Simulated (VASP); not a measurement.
# VN2 (I4/mcm) in VASP: a series of runs

The runs below take VN2 through single point, with r2SCAN.

Everything below comes from runs of VASP 6.6.1. Logs are shortened: lines on timing, memory, paths and dates and some standing lists are left out, and cuts for length are marked.

## 1. The cell of the first run

The structure is tetragonal, space group I4/mcm (No. 140). The conventional cell has a = 4.293 Å, b = 4.293 Å, c = 4.914 Å, α = 90.00°, β = 90.00°, γ = 90.00°. V (site symmetry 422) has 8 N at 2.12 Å and 2 V at 2.46 Å within 2.8 Å. Within 1.9 Å of N (site symmetry m2m) lie 1 N at 1.39 Å.

## 2. Single point, r2SCAN

Contents of POSCAR:

```
VN2
1.0
   -2.1464680937      2.1464680937      2.4568923196
    2.1464680937     -2.1464680937      2.4568923196
    2.1464680937      2.1464680937     -2.4568923196
V N
2 4
Direct
    0.2500000000      0.2500000000      0.0000000000
    0.7500000000      0.7500000000      0.0000000000
    0.1140815398      0.6140815398      0.7281630797
    0.6140815398      0.8859184602      0.5000000000
    0.8859184602      0.3859184602      0.2718369203
    0.3859184602      0.1140815398      0.5000000000
```

Contents of INCAR.step1:

```
SYSTEM = VN2
PREC = Accurate
ENCUT = 520
ISMEAR = 0
SIGMA = 0.1
LREAL = .False.
LASPH = .True.
NELM = 100
NBANDS = 32
GGA = PE
ALGO = Normal
EDIFF = 1E-4
LWAVE = .True.
LCHARG = .False.
```

Contents of INCAR.step2:

```
SYSTEM = VN2
PREC = Accurate
ENCUT = 520
EDIFF = 1E-7
ISMEAR = 0
SIGMA = 0.1
LREAL = .False.
LASPH = .True.
NELM = 100
ALGO = Normal
ISIF = 2
LWAVE = .False.
LCHARG = .False.
METAGGA = R2SCAN
LMIXTAU = .True.
NBANDS = 32
ISTART = 1
```

Contents of KPOINTS:

```
regular mesh
0
Gamma
  12 12 12
  0 0 0
```

Potentials or basis: VASP PAW PBE potentials, release 64 (V_sv, N).

The run is started by

```sh
$ cat potpaw_PBE.64/V_sv/POTCAR potpaw_PBE.64/N/POTCAR > POTCAR
$ cp INCAR.step1 INCAR
$ mpirun -np 1 vasp_std > vasp.out
$ cp INCAR.step2 INCAR
$ mpirun -np 1 vasp_std > vasp.out
```

OUTCAR:

```text
SYSTEM = VN2
   PREC = Accurate
   ENCUT = 520
   EDIFF = 1E-7
   ISMEAR = 0
   LREAL = .False.
   LASPH = .True.
   NELM = 100
   ISIF = 2
   METAGGA = R2SCAN
   ISTART = 1

 ion  position               nearest neighbor table
   1  0.250  0.250  0.000-   3 2.12   5 2.12   4 2.12   6 2.12   6 2.12   4 2.12   3 2.12   5 2.12
                             2 2.46   2 2.46
   2  0.750  0.750  0.000-   3 2.12   5 2.12   4 2.12   6 2.12   4 2.12   6 2.12   5 2.12   3 2.12
                             1 2.46   1 2.46
   3  0.114  0.614  0.728-   5 1.39   2 2.12   1 2.12   1 2.12   2 2.12
   4  0.614  0.886  0.500-   6 1.39   2 2.12   1 2.12   2 2.12   1 2.12
   5  0.886  0.386  0.272-   3 1.39   2 2.12   1 2.12   2 2.12   1 2.12
   6  0.386  0.114  0.500-   4 1.39   1 2.12   2 2.12   1 2.12   2 2.12

  LATTYP: Found a body centered tetragonal cell.
 ALAT       =     4.2929361874
 C/A-ratio  =     1.1446209365

  Lattice vectors:

 A1 = (  -2.1464680937,   2.1464680937,   2.4568923196)
 A2 = (   2.1464680937,  -2.1464680937,   2.4568923196)
 A3 = (   2.1464680937,   2.1464680937,  -2.4568923196)

Analysis of symmetry for initial positions (statically):
=====================================================================
 Subroutine PRICEL returns:
 Original cell was already a primitive cell.

 Routine SETGRP: Setting up the symmetry group for a
 body centered tetragonal supercell.

 Subroutine GETGRP returns: Found 16 space group operations
 (whereof  8 operations were pure point group operations)
 out of a pool of 16 trial point group operations.

The static configuration has the point symmetry C_4h.
 The point group associated with its full space group is D_4h.

Analysis of symmetry for dynamics (positions and initial velocities):
=====================================================================
 Subroutine PRICEL returns:
 Original cell was already a primitive cell.

 Routine SETGRP: Setting up the symmetry group for a
 body centered tetragonal supercell.

 Subroutine GETGRP returns: Found 16 space group operations
 (whereof  8 operations were pure point group operations)
 out of a pool of 16 trial point group operations.

The dynamic configuration has the point symmetry C_4h.
 The point group associated with its full space group is D_4h.

 Subroutine INISYM returns: Found 16 space group operations
 (whereof  8 operations are pure point group operations),
 and found     1 'primitive' translations

----------------------------------------------------------------------------------------

                                     Primitive cell

  volume of cell :      45.2788

  direct lattice vectors                    reciprocal lattice vectors
    -2.146468094  2.146468094  2.456892320     0.000000000  0.232940802  0.203509122
     2.146468094 -2.146468094  2.456892320     0.232940802  0.000000000  0.203509122
     2.146468094  2.146468094 -2.456892320     0.232940802  0.232940802  0.000000000

  length of vectors
     3.905249086  3.905249086  3.905249086     0.309317604  0.309317604  0.329428042

  position of ions in fractional coordinates (direct lattice)
     0.250000000  0.250000000  0.000000000
     0.750000000  0.750000000  0.000000000
     0.114081540  0.614081540  0.728163080
     0.614081540  0.885918460  0.500000000
     0.885918460  0.385918460  0.271836920
     0.385918460  0.114081540  0.500000000

  ion indices of the primitive-cell ions
   primitive index   ion index
                 1           1
                 2           2
                 3           3
                 4           4
                 5           5
                 6           6

----------------------------------------------------------------------------------------

 KPOINTS: regular mesh

Automatic generation of k-mesh.
 Grid dimensions read from file:
 generate k-points for:   12   12   12

 Generating k-lattice:

  Cartesian coordinates                     Fractional coordinates (reciprocal lattice)
     0.000000000  0.019411734  0.016959094     0.083333333  0.000000000  0.000000000
     0.019411734  0.000000000  0.016959094     0.000000000  0.083333333  0.000000000
     0.019411734  0.019411734  0.000000000     0.000000000  0.000000000  0.083333333

  Length of vectors
     0.025776467  0.025776467  0.027452337

  Shift w.r.t. Gamma in fractional coordinates (k-lattice)
     0.000000000  0.000000000  0.000000000

 Subroutine IBZKPT returns following result:
 ===========================================

 Found    163 irreducible k-points:

 Following reciprocal coordinates:
            Coordinates               Weight
  0.000000  0.000000  0.000000      1.000000
  0.083333  0.000000 -0.000000      8.000000
  0.166667  0.000000  0.000000      8.000000
  0.250000  0.000000 -0.000000      8.000000
  0.333333  0.000000  0.000000      8.000000
  0.416667  0.000000 -0.000000      8.000000
[... 16 lines left out ...]
  0.500000  0.166667  0.000000     16.000000
 -0.416667  0.166667  0.000000     16.000000
 [... further k-points ...]
   k-points           NKPTS =    163   k-points in BZ     NKDIM =    163   number of bands    NBANDS=     32
   number of dos      NEDOS =    301   number of ions     NIONS =      6
   total plane-waves  NPLWV =  27000
   dimension x,y,z NGX =    30 NGY =   30 NGZ =   30
   dimension x,y,z NGXF=    60 NGYF=   60 NGZF=   60
   ions per type =               2   4
   NGX,Y,Z   is equivalent  to a cutoff of  12.77, 12.77, 12.77 a.u.
   NGXF,Y,Z  is equivalent  to a cutoff of  25.54, 25.54, 25.54 a.u.
 SYSTEM =  VN2
   PREC   = accura    normal or accurate (medium, high low for compatibility)
   ISTART =      1    job   : 0-new  1-cont  2-samecut
   ICHARG =      0    charge: 1-file 2-atom 10-const
   ISPIN  =      1    spin polarized calculation?
   LNONCOLLINEAR =      F non collinear calculations
   LSORBIT =      F    spin-orbit coupling
   LASPH  =      T    aspherical Exc in radial PAW
   ENCUT  =  520.0 eV  38.22 Ry    6.18 a.u.   7.26  7.26  7.26*2*pi/ulx,y,z
   NELM   =    100;   NELMIN=  2; NELMDL=  0     # of ELM steps
   EDIFF  = 0.1E-06   stopping-criterion for ELM
   LREAL  =      F    real-space projection
   EDIFFG = 0.1E-05   stopping-criterion for IOM
   NSW    =      0    number of steps for IOM
   IBRION =     -1    ionic relax: 0-MD 1-quasi-New 2-CG
   NFREE  =      0    steps in history (QN), initial steepest desc. (CG)
   ISIF   =      2    stress and relaxation
   ISYM   =      2    0-nonsym 1-usesym 2-fastsym
   POTIM  = 0.5000    time-step for ionic-motion
   TEBEG  =    0.0;   TEEND  =   0.0 temperature during run
   PSTRESS=    0.0 pullay stress
   NELECT =      46.0000    total number of electrons
   NUPDOWN=      -1.0000    fix difference up-down
   EMIN   =  10.00;   EMAX   =-10.00  energy-range for DOS
   EFERMI =   0.00;   METHOD = LEGACY
   ISMEAR =     0;   SIGMA  =   0.10  broadening in eV -4-tet -1-fermi 0-gaus
   EFERMI_NEDOS =   21; number of points for ismear=-14 and -15
   IALGO  =     38    algorithm
   IMIX   =      4    mixing-type and parameters
     AMIX     =   0.40;   BMIX     =  1.00
     AMIX_MAG =   1.60;   BMIX_MAG =  1.00
  volume/ion in A,a.u.               =       7.55        50.93
  Fermi-wavevector in a.u.,A,eV,Ry     =   1.645745  3.110006 36.851045  2.708475
  Thomas-Fermi vector in A             =   2.735490
   LORBIT       =      0    0 simple, 1 ext, 2 COOP (PROOUT), +10 PAW based schemes
   METAGGA = R2SCAN    functional components
   LHFCALC =     F    Hartree Fock is set to
   AEXX    =    0.0000 exact exchange contribution
   IVDW    =     0    specifies the selected vdW correction
   LEPSILON=     F    determine dielectric tensor
   LRPA    =     F    only Hartree local field effects (RPA)
 non-spin polarized calculation
 Gauss-broadening in eV      SIGMA  =   0.10
  energy-cutoff  :      520.00
  volume of cell :       45.28
 maximum number of plane-waves:      1244
 NGX is ok and might be reduce to    30
   NGX = 15   NGY = 15   NGZ = 15

 number of electron      46.0000004 magnetization

 Free energy of the ion-electron system (eV)
  ---------------------------------------------------
  ext. energy  EPLUGINS =         0.00000000
  ---------------------------------------------------
  free energy    TOTEN  =       -67.81745182 eV

  energy without entropy =      -67.80869051  energy(sigma->0) =      -67.81307116

 E-fermi :  11.7325     XC(G=0): -14.7422

 val. band max:       11.7286670882   @ k =  -0.4167   0.4167   0.0000
 cond. band min:      11.7415239160   @ k =  -0.4167   0.4167   0.3333
 fundamental gap:      0.0128568278
 Fermi energy:        11.7325397000

 k-point     1 :       0.0000    0.0000    0.0000
  band No.  band energies     occupation
      1     -56.6019      2.00000
      2     -56.4152      2.00000
      3     -29.6128      2.00000
      4     -29.3282      2.00000
      5     -29.3282      2.00000
      6     -29.3223      2.00000
[... 24 lines left out ...]
     31      14.1150      0.00000
     32      16.4763      0.00000

 k-point     2 :       0.0833    0.0000   -0.0000
  band No.  band energies     occupation
      1     -56.5987      2.00000
      2     -56.4184      2.00000
      3     -29.5975      2.00000
      4     -29.3295      2.00000
      5     -29.3288      2.00000
      6     -29.3232      2.00000
[... 24 lines left out ...]
     31      14.2844      0.00000
     32      16.3603      0.00000

 k-point     3 :       0.1667    0.0000    0.0000
  band No.  band energies     occupation
      1     -56.5892      2.00000
      2     -56.4276      2.00000
      3     -29.5524      2.00000
      4     -29.3327      2.00000
      5     -29.3302      2.00000
      6     -29.3260      2.00000
[... 24 lines left out ...]
     31      14.5912      0.00000
     32      16.0315      0.00000

 k-point     4 :       0.2500    0.0000   -0.0000
  band No.  band energies     occupation
      1     -56.5743      2.00000
      2     -56.4423      2.00000
      3     -29.4802      2.00000
      4     -29.3369      2.00000
      5     -29.3321      2.00000
      6     -29.3299      2.00000
[... 654 lines left out ...]
     31      14.7629      0.00000
     32      15.6519      0.00000

 k-point    23 :       0.5000    0.1667    0.0000
  band No.  band energies     occupation
      1     -56.5473      2.00000
      2     -56.4683      2.00000
      3     -29.4301      2.00000
      4     -29.4023      2.00000
      5     -29.3436      2.00000
      6     -29.3258      2.00000
[... 24 lines left out ...]
     31      14.8062      0.00000
     32      15.7228      0.00000

 k-point    24 :      -0.4167    0.1667    0.0000
  band No.  band energies     occupation
      1     -56.5669      2.00000
      2     -56.4488      2.00000
      3     -29.4976      2.00000
      4     -29.4275      2.00000
      5     -29.3401      2.00000
      6     -29.3240      2.00000
[... 24 lines left out ...]
     31      14.9313      0.00000
     32      15.6983      0.00000

 [... further k-points ...]
[... 5 lines left out ...]
  --------------------------------------------------------------------------------------
  -------------------------------------------------------------------------------------
  Total        0.4742513      0.4742513      0.3438335      0.0000000      0.0000000     -0.0000000
  in kB       16.7812430     16.7812430     12.1664483      0.0000000      0.0000000     -0.0000000
  external PRESSURE =      15.2429781 kB  Pullay stress =       0.0000000 kB

 VOLUME and BASIS-vectors are now :
 -----------------------------------------------------------------------------
  energy-cutoff  :      520.00
  volume of cell :       45.28
      direct lattice vectors                 reciprocal lattice vectors
    -2.146468094  2.146468094  2.456892320     0.000000000  0.232940802  0.203509122
     2.146468094 -2.146468094  2.456892320     0.232940802  0.000000000  0.203509122
     2.146468094  2.146468094 -2.456892320     0.232940802  0.232940802  0.000000000

 POSITION                                       TOTAL-FORCE (eV/Angst)
 -----------------------------------------------------------------------------------
      0.00000      0.00000      1.22845        -0.000000      0.000000      0.000000
      0.00000      0.00000      3.68534        -0.000000      0.000000      0.000000
      2.63621      0.48974     -0.00000         0.054025      0.054025     -0.000000
      1.65672      0.48974      2.45689        -0.054025      0.054025      0.000000
     -0.48974      1.65672      2.45689        -0.054025     -0.054025      0.000000
      0.48974      1.65672      0.00000         0.054025     -0.054025     -0.000000
 -----------------------------------------------------------------------------------
    total drift:                                0.000000     -0.000000      0.000000

  FREE ENERGIE OF THE ION-ELECTRON SYSTEM (eV)
  ---------------------------------------------------
  free  energy   TOTEN  =       -67.8174518182 eV

  energy  without entropy=      -67.8086905075  energy(sigma->0) =      -67.81307116
```

It took 8 min on 1 thread of Intel Xeon 6975P-C (Granite Rapids), shared host; peak memory 0.3 GiB.

Results:

```yaml
Free_energy: -67.8175 eV
Pressure: 1.5 GPa
Largest_force: 0.076 eV/Å
Band_gap_on_the_k_mesh: zero (band 23 reaches 11.95 eV, above the bottom of band 24 at 11.48 eV)
```

Forces on the atoms (eV/Å):
```
V    0.000  0.000  0.000
V    0.000  0.000  0.000
N    0.054  0.054  0.000
N   -0.054  0.054  0.000
N   -0.054 -0.054  0.000
N    0.054 -0.054  0.000
```

Levels at points of the mesh, in eV from the Fermi level:
```csv
k point,band 19,band 20,band 21,band 22,band 23,band 24,band 25,band 26,band 27,band 28
"(0.00, 0.00, 0.00)",-3.44,-3.16,-2.97,-2.76,-2.76,0.83,1.15,1.15,1.52,1.94
"(0.50, 0.00, 0.00)",-3.63,-3.63,-3.33,-3.33,0.08,0.08,0.84,0.84,1.17,1.17
"(0.50, 0.50, 0.00)",-5.20,-4.85,-3.01,-2.81,-1.52,0.04,1.01,1.17,1.94,2.37
"(0.50, 0.50, 0.50)",-4.99,-2.18,-2.18,-0.38,-0.35,-0.05,0.01,0.05,2.05,2.08
```

Caveat: the PAW data sets were made with another functional, which shifts forces and pressure a little; the run has no spin polarisation. With open d or f shells a metallic result of r2SCAN can be an artefact of self-interaction; +U or a hybrid may open a gap.

## 3. Single point, r2SCAN

POSCAR is that of step 2.

Contents of INCAR.step1:

```
ALGO = Normal ; EDIFF = 1E-4
ENCUT = 520 ; GGA = PE
ISMEAR = 0 ; LASPH = T
LCHARG = F ; LREAL = F
LWAVE = T ; NBANDS = 32
NELM = 100 ; PREC = Accurate
SIGMA = 0.1
```

Contents of INCAR.step2:

```
ALGO = Normal ; EDIFF = 1E-6
ENCUT = 520 ; ISIF = 2
ISMEAR = 0 ; ISTART = 1
LASPH = T ; LCHARG = F
LMIXTAU = T ; LREAL = F
LWAVE = F ; METAGGA = R2SCAN
NBANDS = 32 ; NELM = 100
PREC = Accurate ; SIGMA = 0.1
```

Contents of KPOINTS:

```
k-points
0
Gamma
  12 12 12
```

Potentials or basis: VASP PAW PBE potentials, release 64 (V_sv, N).

The run is started by

```sh
$ cat potpaw_PBE.64/V_sv/POTCAR potpaw_PBE.64/N/POTCAR > POTCAR
$ cp INCAR.step1 INCAR
$ mpirun -np 1 vasp_std > vasp.out
$ cp INCAR.step2 INCAR
$ mpirun -np 1 vasp_std > vasp.out
```

Wall time 7.5 min (1 thread of Intel Xeon 6975P-C (Granite Rapids), shared host); peak memory 0.3 GiB.

Results (log left out):

| Quantity | Value |
| --- | --- |
| Free energy | -67.8175 eV |
| Pressure | 1.5 GPa |
| Largest force | 0.076 eV/Å |
| Band gap on the k mesh | zero (band 23 reaches 11.95 eV, above the bottom of band 24 at 11.48 eV) |

Forces on the atoms (eV/Å):
```
V    0.000  0.000  0.000
V    0.000  0.000  0.000
N    0.054  0.054  0.000
N   -0.054  0.054  0.000
N   -0.054 -0.054  0.000
N    0.054 -0.054  0.000
```

Stress tensor (GPa, compression positive):
```
1.68 0.00 0.00
0.00 1.68 0.00
0.00 0.00 1.22
```

Levels at points of the mesh, in eV from the Fermi level:
| k point | band 19 | band 20 | band 21 | band 22 | band 23 | band 24 | band 25 | band 26 | band 27 | band 28 |
| --- | --- | --- | --- | --- | --- | --- | --- | --- | --- | --- |
| (0.00, 0.00, 0.00) | -3.44 | -3.16 | -2.97 | -2.76 | -2.76 | 0.83 | 1.15 | 1.15 | 1.52 | 1.94 |
| (0.50, 0.00, 0.00) | -3.63 | -3.63 | -3.33 | -3.33 | 0.08 | 0.08 | 0.84 | 0.84 | 1.17 | 1.17 |
| (0.50, 0.50, 0.00) | -5.20 | -4.85 | -3.01 | -2.81 | -1.52 | 0.04 | 1.01 | 1.17 | 1.94 | 2.37 |
| (0.50, 0.50, 0.50) | -4.99 | -2.18 | -2.18 | -0.38 | -0.35 | -0.05 | 0.01 | 0.05 | 2.05 | 2.08 |

Caveat: the PAW data sets were made with another functional, which shifts forces and pressure a little; the run has no spin polarisation. With open d or f shells a metallic result of r2SCAN can be an artefact of self-interaction; +U or a hybrid may open a gap.

## 4. Single point, r2SCAN (volume scaled by 1.03, then relaxed in part)

Contents of POSCAR:

```
VN2
1.0
   -2.1660837508      2.1660837508      2.4849733359
    2.1660837508     -2.1660837508      2.4849733359
    2.1660837508      2.1660837508     -2.4849733359
V N
2 4
Direct
    0.2500000000      0.2500000000      0.0000000000
    0.7500000000      0.7500000000      0.0000000000
    0.1133552140      0.6133552140      0.7267104279
    0.6133552140      0.8866447860      0.5000000000
    0.8866447860      0.3866447860      0.2732895721
    0.3866447860      0.1133552140      0.5000000000
```

Contents of INCAR.step1:

```
PREC = Accurate
ENCUT = 520
ISMEAR = 0
SIGMA = 0.1
LREAL = False
LASPH = True
NELM = 100
NBANDS = 32
GGA = PE
ALGO = Normal
EDIFF = 1E-4
LWAVE = True
LCHARG = False
```

Contents of INCAR.step2:

```
PREC = Accurate
ENCUT = 520
EDIFF = 1E-6
ISMEAR = 0
SIGMA = 0.1
LREAL = False
LASPH = True
NELM = 100
ALGO = Normal
ISIF = 2
LWAVE = False
LCHARG = False
METAGGA = R2SCAN
LMIXTAU = True
NBANDS = 32
ISTART = 1
```

Contents of KPOINTS:

```
regular mesh
0
Gamma
  12 12 12
```

The run is started by

```sh
$ cat potpaw_PBE.64/V_sv/POTCAR potpaw_PBE.64/N/POTCAR > POTCAR
$ cp INCAR.step1 INCAR
$ mpirun -np 1 vasp_std > vasp.out
$ cp INCAR.step2 INCAR
$ mpirun -np 1 vasp_std > vasp.out
```

Run time: 7.7 min. Hardware: 1 thread of Intel Xeon 6975P-C (Granite Rapids), shared host; peak memory 0.31 GiB.

It converged, with:

```
Free energy            : -67.7899 eV
Pressure               : -8.0 GPa
Largest force          : 0.078 eV/Å
Band gap on the k mesh : zero (band 23 reaches 11.44 eV, above the bottom of band 24 at 11.02 eV)
```

Forces in eV/Å, atoms in the order of the input:
```
V    0.000  0.000  0.000
V    0.000  0.000  0.000
N    0.055  0.055  0.000
N   -0.055  0.055  0.000
N   -0.055 -0.055  0.000
N    0.055 -0.055  0.000
```

Stress tensor (GPa, compression positive):
```
-7.88  0.00  0.00
 0.00 -7.88  0.00
 0.00  0.00 -8.35
```

Levels at points of the mesh, in eV from the Fermi level:
```
           k point  band 20  band 21  band 22  band 23  band 24  band 25  band 26  band 27
(0.00, 0.00, 0.00)    -3.02    -2.83    -2.63    -2.63     0.80     1.12     1.12     1.40
(0.50, 0.00, 0.00)    -3.48    -3.17    -3.17     0.08     0.08     0.80     0.80     1.10
(0.50, 0.50, 0.00)    -4.74    -2.87    -2.70    -1.42     0.03     0.98     1.12     1.82
(0.50, 0.50, 0.50)    -2.07    -2.07    -0.34    -0.29    -0.04    -0.01     0.00     1.97
```

Caveat: the PAW data sets were made with another functional, which shifts forces and pressure a little; the run has no spin polarisation.
